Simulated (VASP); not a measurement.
# Cd3Pd (P1) in VASP: notebook

The runs below take Cd3Pd through single point, with LDA.

Program: VASP 6.6.1. These are calculated values, not measurements. Logs are shortened: lines on timing, memory, paths and dates and some standing lists are left out, and cuts for length are marked.

### 1 The cell of the first run

The typed cell holds 4 atoms: a = 4.269 Å, b = 4.166 Å, c = 4.187 Å, α = 89.63°, β = 89.30°, γ = 89.45°.

### 2 Single point, LDA

File INCAR:

```
PREC = Accurate
ENCUT = 520
EDIFF = 1E-6
ISMEAR = 1
SIGMA = 0.1
LREAL = False
LASPH = True
NELM = 80
ALGO = Normal
ISIF = 2
LWAVE = False
LCHARG = False
NBANDS = 31
```

File KPOINTS:

```
Automatic mesh
0
Gamma
  4 4 4
```

File POSCAR:

```
Cd3Pd
1.0
    4.2685020235      0.0201562938      0.0259266443
    0.0201562938      4.1661132425      0.0133975960
    0.0259266443      0.0133975960      4.1870282674
Cd Pd
3 1
Direct
    0.9788600000      0.5338900000      0.5107700000
    0.4968800000      0.0185300000      0.5352900000
    0.4881100000      0.5065700000      0.9662900000
    0.9595000000      0.0200600000      0.9918600000
```

Potentials or basis: VASP PAW LDA potentials, release 64 (Cd, Pd).

Started as:

```bash
$ cat potpaw_LDA.64/Cd/POTCAR potpaw_LDA.64/Pd/POTCAR > POTCAR
$ mpirun -np 1 vasp_std > vasp.out
```

OUTCAR:

```text
PREC = Accurate
   ENCUT = 520
   EDIFF = 1E-6
   ISMEAR = 1
   LREAL = False
   LASPH = True
   NELM = 80
   ISIF = 2

 ion  position               nearest neighbor table
   1  0.979  0.534  0.511-   3 2.82   4 2.87   2 2.87   3 2.91   4 2.93   4 2.96   2 2.99   2 3.01
                             4 3.06   2 3.07   3 3.12   3 3.13
   2  0.497  0.019  0.535-   3 2.73   4 2.77   3 2.79   1 2.87   4 2.97   1 2.99   4 2.99   1 3.01
                             1 3.07   3 3.12   3 3.21   4 3.25
   3  0.488  0.507  0.966-   2 2.73   2 2.79   1 2.82   4 2.84   1 2.91   4 2.95   4 3.05   4 3.10
                             1 3.12   2 3.12   1 3.13   2 3.21
   4  0.959  0.020  0.992-   2 2.77   3 2.84   1 2.87   1 2.93   3 2.95   1 2.96   2 2.97   2 2.99
                             3 3.05   1 3.06   3 3.10   2 3.25

  LATTYP: Found a triclinic cell.
 ALAT       =     7.2495170109
 B/A-ratio  =     1.2863848350
 C/A-ratio  =     0.5775736460
 COS(alpha) =     0.0001376679
 COS(beta)  =     0.5740467102
 COS(gamma) =     0.7755110440

  Lattice vectors:

 A1 = (   4.2224190854,  -4.1593545447,  -4.1744992191)
 A2 = (   4.2281894359,  -8.3120701912,  -0.0008685477)
 A3 = (  -0.0259266443,  -0.0133975960,  -4.1870282674)

Analysis of symmetry for initial positions (statically):
=====================================================================
 Subroutine PRICEL returns:
 Original cell was already a primitive cell.

 Routine SETGRP: Setting up the symmetry group for a
 triclinic supercell.

 Subroutine GETGRP returns: Found  1 space group operations
 (whereof  1 operations were pure point group operations)
 out of a pool of  2 trial point group operations.

The static configuration has the point symmetry C_1 .

Analysis of symmetry for dynamics (positions and initial velocities):
=====================================================================
 Subroutine PRICEL returns:
 Original cell was already a primitive cell.

 Routine SETGRP: Setting up the symmetry group for a
 triclinic supercell.

 Subroutine GETGRP returns: Found  1 space group operations
 (whereof  1 operations were pure point group operations)
 out of a pool of  2 trial point group operations.

The dynamic configuration has the point symmetry C_1 .

 Subroutine INISYM returns: Found  1 space group operations
 (whereof  1 operations are pure point group operations),
 and found     1 'primitive' translations

[... 90 lines left out ...]
   ISTART =      0    job   : 0-new  1-cont  2-samecut
   ICHARG =      2    charge: 1-file 2-atom 10-const
   ISPIN  =      1    spin polarized calculation?
   LNONCOLLINEAR =      F non collinear calculations
   LSORBIT =      F    spin-orbit coupling
   LASPH  =      T    aspherical Exc in radial PAW
   ENCUT  =  520.0 eV  38.22 Ry    6.18 a.u.   7.94  7.75  7.79*2*pi/ulx,y,z
   NELM   =     80;   NELMIN=  2; NELMDL= -5     # of ELM steps
   EDIFF  = 0.1E-05   stopping-criterion for ELM
   LREAL  =      F    real-space projection
   EDIFFG = 0.1E-04   stopping-criterion for IOM
   NSW    =      0    number of steps for IOM
   IBRION =     -1    ionic relax: 0-MD 1-quasi-New 2-CG
   NFREE  =      0    steps in history (QN), initial steepest desc. (CG)
   ISIF   =      2    stress and relaxation
   ISYM   =      2    0-nonsym 1-usesym 2-fastsym
   POTIM  = 0.5000    time-step for ionic-motion
   TEBEG  =    0.0;   TEEND  =   0.0 temperature during run
   PSTRESS=    0.0 pullay stress
   NELECT =      46.0000    total number of electrons
   NUPDOWN=      -1.0000    fix difference up-down
   EMIN   =  10.00;   EMAX   =-10.00  energy-range for DOS
   EFERMI =   0.00;   METHOD = LEGACY
   ISMEAR =     1;   SIGMA  =   0.10  broadening in eV -4-tet -1-fermi 0-gaus
   EFERMI_NEDOS =   21; number of points for ismear=-14 and -15
   IALGO  =     38    algorithm
   IMIX   =      4    mixing-type and parameters
     AMIX     =   0.40;   BMIX     =  1.00
     AMIX_MAG =   1.60;   BMIX_MAG =  1.00
  volume/ion in A,a.u.               =      18.61       125.61
  Fermi-wavevector in a.u.,A,eV,Ry     =   1.394334  2.634909 26.452005  1.944167
  Thomas-Fermi vector in A             =   2.517893
   LORBIT       =      0    0 simple, 1 ext, 2 COOP (PROOUT), +10 PAW based schemes
   GGA     = CA    functional components
   LHFCALC =     F    Hartree Fock is set to
   AEXX    =    0.0000 exact exchange contribution
   IVDW    =     0    specifies the selected vdW correction
   LEPSILON=     F    determine dielectric tensor
   LRPA    =     F    only Hartree local field effects (RPA)
 non-spin polarized calculation
 Methfessel and Paxton  Order N= 1 SIGMA  =   0.10
  energy-cutoff  :      520.00
  volume of cell :       74.45
 maximum number of plane-waves:      2018
   NGX = 15   NGY = 15   NGZ = 15

 number of electron      46.0000000 magnetization

 Free energy of the ion-electron system (eV)
  ---------------------------------------------------
  ext. energy  EPLUGINS =         0.00000000
  ---------------------------------------------------
  free energy    TOTEN  =       -11.67923611 eV

  energy without entropy =      -11.67765862  energy(sigma->0) =      -11.67871028

 E-fermi :   4.5130     XC(G=0): -12.1567

 val. band max:        4.4712577919   @ k =   0.5000   0.2500   0.2500
 cond. band min:       4.5473068559   @ k =   0.2500   0.5000   0.0000
 fundamental gap:      0.0760490641
 Fermi energy:         4.5129705166

 k-point     1 :       0.0000    0.0000    0.0000
  band No.  band energies     occupation
      1      -5.7232      2.00000
      2      -5.5382      2.00000
      3      -5.4613      2.00000
      4      -5.4307      2.00000
      5      -5.1964      2.00000
      6      -5.0830      2.00000
[... 805 lines left out ...]
     30      13.1685      0.00000
     31      13.5861      0.00000

 [... further k-points ...]
[... 5 lines left out ...]
  --------------------------------------------------------------------------------------
  -------------------------------------------------------------------------------------
  Total       -2.0980520     -1.6599596     -1.7028628     -0.2782487      0.1369142      0.2015297
  in kB      -45.1486755    -35.7212214    -36.6444679     -5.9877253      2.9463020      4.3367851
  external PRESSURE =     -39.1714549 kB  Pullay stress =       0.0000000 kB

 VOLUME and BASIS-vectors are now :
 -----------------------------------------------------------------------------
  energy-cutoff  :      520.00
  volume of cell :       74.45
      direct lattice vectors                 reciprocal lattice vectors
     4.268502023  0.020156294  0.025926644     0.234288345 -0.001128869 -0.001447133
     0.020156294  4.166113242  0.013397596    -0.001128869  0.240039791 -0.000761086
     0.025926644  0.013397596  4.187028267    -0.001447133 -0.000761086  0.238844271

 POSITION                                       TOTAL-FORCE (eV/Angst)
 -----------------------------------------------------------------------------------
      4.20227      2.25082      2.17114         0.391883     -0.202659     -0.567558
      2.13519      0.09438      2.25441        -0.436572     -0.009146     -1.046309
      2.11876      2.13321      4.06533        -0.349664      0.221433      1.190775
      4.12175      0.11620      4.17809         0.394353     -0.009628      0.423093
 -----------------------------------------------------------------------------------
    total drift:                               -0.000186     -0.000841     -0.000345

  FREE ENERGIE OF THE ION-ELECTRON SYSTEM (eV)
  ---------------------------------------------------
  free  energy   TOTEN  =       -11.6792361121 eV

  energy  without entropy=      -11.6776586219  energy(sigma->0) =      -11.67871028
```

OSZICAR:

```text
N       E                     dE             d eps       ncg     rms          rms(c)
DAV:   1     0.377384947937E+03    0.37738E+03   -0.23936E+04  2232   0.150E+03
DAV:   2    -0.155406864127E+01   -0.37894E+03   -0.36077E+03  2344   0.402E+02
DAV:   3    -0.122638769489E+02   -0.10710E+02   -0.10655E+02  2582   0.796E+01
DAV:   4    -0.123159715091E+02   -0.52095E-01   -0.52073E-01  2449   0.493E+00
DAV:   5    -0.123166423334E+02   -0.67082E-03   -0.67081E-03  2610   0.605E-01    0.866E+00
DAV:   6    -0.117817155060E+02    0.53493E+00   -0.15053E+00  2536   0.136E+01    0.756E+00
DAV:   7    -0.117136925544E+02    0.68023E-01   -0.43273E-01  2372   0.430E+00    0.389E+00
DAV:   8    -0.116830724300E+02    0.30620E-01   -0.97602E-02  2456   0.238E+00    0.145E+00
DAV:   9    -0.116793008580E+02    0.37716E-02   -0.16308E-02  2463   0.129E+00    0.117E-01
DAV:  10    -0.116792445675E+02    0.56291E-04   -0.41751E-04  2526   0.124E-01    0.637E-02
DAV:  11    -0.116792365757E+02    0.79917E-05   -0.61883E-05  2484   0.560E-02    0.147E-02
DAV:  12    -0.116792361121E+02    0.46364E-06   -0.39668E-06  2165   0.150E-02
   1 F= -.11679236E+02 E0= -.11678710E+02  d E =-.157749E-02
```

Run time: 22 s. Hardware: 1 thread of Intel Xeon 6975P-C (Granite Rapids), shared host; peak memory 0.2 GiB.

Results:

* Free energy: -11.6792 eV
* Pressure: -3.9 GPa
* Largest force: 1.261 eV/Å
* Band gap on the k mesh: zero (bands 23 and 24 overlap by 4.86 eV)

Forces in eV/Å, atoms in the order of the input:
```
Cd   0.392 -0.203 -0.568
Cd  -0.437 -0.009 -1.046
Cd  -0.350  0.221  1.191
Pd   0.394 -0.010  0.423
```

Caveat: the k points lie up to 0.38 Å⁻¹ apart, too coarse for converged energies and pressures of a metal; forces of over 1 eV/Å act on the atoms, so gaps and moduli don't describe the material at rest.

### 3 Single point, LDA

This run uses another cell than the first one, of 18.71 Å³/atom.

File INCAR:

```
SYSTEM = Cd3Pd
ALGO = Normal
EDIFF = 1E-6
ENCUT = 520
GGA = CA
ISIF = 2
ISMEAR = 1
LASPH = .TRUE.
LCHARG = .FALSE.
LREAL = .FALSE.
LWAVE = .FALSE.
NBANDS = 31
NELM = 60
PREC = Accurate
SIGMA = 0.1
```

File KPOINTS:

```
k-points
0
G
  4 4 4
  0 0 0
```

File POSCAR:

```
Cd3Pd
1.0
    4.2756400000      0.0201900000      0.0259700000
    0.0201900000      4.1730800000      0.0134200000
    0.0259700000      0.0134200000      4.1940300000
Cd Pd
3 1
Direct
    0.9788600000      0.5338900000      0.5107700000
    0.4968800000      0.0185300000      0.5352900000
    0.4881100000      0.5065700000      0.9662900000
    0.9595000000      0.0200600000      0.9918600000
```

Potentials or basis: VASP PAW LDA potentials, release 64 (Cd, Pd).

Started as:

```bash
$ cat potpaw_LDA.64/Cd/POTCAR potpaw_LDA.64/Pd/POTCAR > POTCAR
$ mpirun -np 1 vasp_std > vasp.out
```

Wall time 23 s (1 thread of Intel Xeon 6975P-C (Granite Rapids), shared host); peak memory 0.19 GiB.

Results (log left out):

```yaml
Free_energy: -11.6696 eV
Pressure: -4.4 GPa
Largest_force: 1.232 eV/Å
Band_gap_on_the_k_mesh: zero (bands 23 and 24 overlap by 4.83 eV)
```

Forces in eV/Å, atoms in the order of the input:
```
Cd   0.382 -0.197 -0.552
Cd  -0.422 -0.009 -1.019
Cd  -0.338  0.216  1.165
Pd   0.378 -0.010  0.406
```

Stress tensor (GPa, compression positive):
```
-4.93 -0.57  0.43
-0.57 -4.01  0.29
 0.43  0.29 -4.12
```

Levels at points of the mesh, in eV from the Fermi level:
```
           k point  band 21  band 22  band 23  band 24  band 25  band 26
(0.00, 0.00, 0.00)    -2.29    -0.46    -0.13    -0.10     3.21     3.52
(0.50, 0.00, 0.00)    -2.36    -2.31     3.12     3.22     3.31     3.74
(0.00, 0.50, 0.00)    -2.35    -2.30     2.95     3.30     3.47     3.52
(0.50, 0.50, 0.00)    -2.81    -2.41    -1.42    -1.24     4.96     5.61
(0.00, 0.00, 0.50)    -2.34    -2.30     2.68     3.08     3.22     3.85
(0.50, 0.00, 0.50)    -2.87    -2.43    -1.43    -1.20     5.28     6.09
(0.00, 0.50, 0.50)    -2.86    -2.38    -1.31    -1.15     5.11     5.65
(0.50, 0.50, 0.50)    -2.26    -1.85    -1.74    -1.70     0.70     0.83
```

Caveat: the k points lie up to 0.38 Å⁻¹ apart, too coarse for converged energies and pressures of a metal; forces of over 1 eV/Å act on the atoms, so gaps and moduli don't describe the material at rest.

The gap in the log of VASP goes by the Fermi energy; the results here count the filled bands.